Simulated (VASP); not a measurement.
Input of a VASP 6.6.1 run:

The input INCAR:

```
SYSTEM = SiO2
PREC = Accurate
ENCUT = 520
EDIFF = 1E-6
ISMEAR = -1
SIGMA = 0.2482
LREAL = Auto
LASPH = .TRUE.
NELM = 120
ALGO = Normal
ISIF = 2
LWAVE = .FALSE.
LCHARG = .FALSE.
GGA = PE
ISYM = -1
NBANDS = 72
GGA_COMPAT = .FALSE.
```

File KPOINTS:

```
explicit points
1
Reciprocal
  0.25000000   0.25000000   0.25000000 1
```

POSCAR

```
SiO2
1.0
    6.6428910000     -0.3072380000     -0.0953950000
   -0.3072380000      7.1979710000     -0.1658230000
   -0.0953950000     -0.1658230000      6.9363230000
Si O
7 14
Direct
    0.6352188382      0.1595467989      0.3295734974
    0.2995074274      0.2990001948      0.0275273542
    0.5954760275      0.5338283573      0.4187849175
    0.0438346807      0.9964195873      0.6887682270
    0.6014978223      0.9048436061      0.6505071586
    1.0322761575      1.0859615950      0.2496915720
    0.2630429579      0.7683229051     -0.0905109823
    0.1020136767      0.7818025943      0.7196946345
    0.2014496726      0.1647504888      0.7908025206
    0.4158742965      0.5698937379      0.2509314831
    0.2982341282      0.5170462872      0.9647836773
    0.0909295887      0.9169585285      0.0548649540
    0.5140731892     -0.0010399972      0.4662580673
    0.8031607776      1.0306614649      0.7329853149
    0.0974535176      1.0643790429      0.4895162905
    0.5047616348      0.2040526466      0.1084836099
    0.1012465783      0.2910891214      0.1500953299
    0.7083016277      0.7015915625      0.5907114550
    0.7990926967      0.1381849579      0.1854186566
    0.4675663420      0.9093106040     -0.1474451084
    0.6993067586      0.3643494396      0.4944554752
```

Potentials or basis: VASP PAW PBE potentials, release 64 (Si, O).

Launch:

```bash
$ cat potpaw_PBE.64/Si/POTCAR potpaw_PBE.64/O/POTCAR > POTCAR
$ mpirun -np 1 vasp_std > vasp.out
```

Task: Estimate the largest force.

Result: 9.254 eV/Å.

Task: Estimate the pressure.

Result: -4.6 GPa.

Forces in eV/Å, atoms in the order of the input:
```
Si  -5.498  2.088  1.375
Si  -0.019  0.253 -3.662
Si  -2.903  5.198 -0.603
Si  -0.577  1.097  5.362
Si   2.028 -1.393  2.875
Si   1.508 -0.475 -2.269
Si  -1.630 -1.139  1.013
O    1.005 -0.761  0.519
O    1.221  1.469  3.234
O    4.219 -0.807  5.056
O   -0.634  4.170 -3.878
O    1.281 -0.501  2.348
O    0.303  1.802 -2.556
O    1.252 -0.126 -0.486
O   -0.620  0.980 -9.181
O   -2.650  0.951  1.828
O    0.415 -1.833  2.820
O   -2.868 -0.212 -1.833
O    4.819 -3.766  0.486
O   -0.580 -2.587 -0.531
O   -0.072 -4.408 -1.914
```

Caveat: the atoms stand as in a frame of molecular dynamics.

The PBE single point behind this (21 atoms in its input) needed 2 min (wall time) on one MPI rank of Intel Xeon 8259CL. The host was shared with other jobs.
